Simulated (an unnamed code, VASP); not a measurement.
## BiSe2 in VASP and in the unnamed code

```
Bi Se
1.0
     3.64046    0.00000    0.00000
    -1.82023    3.15273    0.00000
     0.00000    0.00000    8.65819
Bi Se
1 2
Direct
  0.00000 0.00000 0.50000
  0.33333 0.66667 0.00000
  0.66667 0.33333 0.00000
```

Alike in both runs: task single point; functional PBE; k mesh 6 × 6 × 2; occupations gaussian, width 0.1 eV; no spin polarisation.

|  | VASP | unnamed code |
| --- | --- | --- |
| version | VASP 6.6.1 | unnamed code |
| potentials or method | VASP PAW PBE potentials, release 64 (Bi_d, Se), cutoff 520 eV | scalar-relativistic, plane waves, PAW |
| valence electrons in the cell | 27 | 47 |

```tsv
	VASP	unnamed code	unnamed code less VASP
gap on the k mesh at the Fermi level (eV)	none	none	-
pressure (GPa)	25.3	25.0	-0.36
traceless stress, the component that is largest in VASP (GPa)	-25.72	-25.30	+0.421
```

A gap of «none» marks a metal or a gap that the smearing closes. With one functional, cell and mesh, what is left measures potentials, basis and numerics. VASP's potentials hold 27 valence electrons a cell and the unnamed code's 47, so a difference there can come from the potentials and not from the codes.

The k mesh is coarse, so the values compare programs but aren't converged. Neither program's run includes spin-orbit coupling.

Run times:

|  | VASP | unnamed code |
| --- | --- | --- |
| wall time | not given | 5.3 s |
| run on | 1 core | 1 thread |
| processor | Intel Xeon Platinum 8488C (Sapphire Rapids) | Intel Xeon at 2.7 GHz |
| launch command | `mpirun -np 1 vasp_std > vasp.out` | `dft run input.yaml --threads 1 --pin off --max-ram 2560MiB --backend cpu --events-out ev --progress --plain --runs-dir out` |

Each time is that of a single run on a host shared with other jobs, which can slow it. A time includes anything else that the run computed. The unnamed code was a development build.
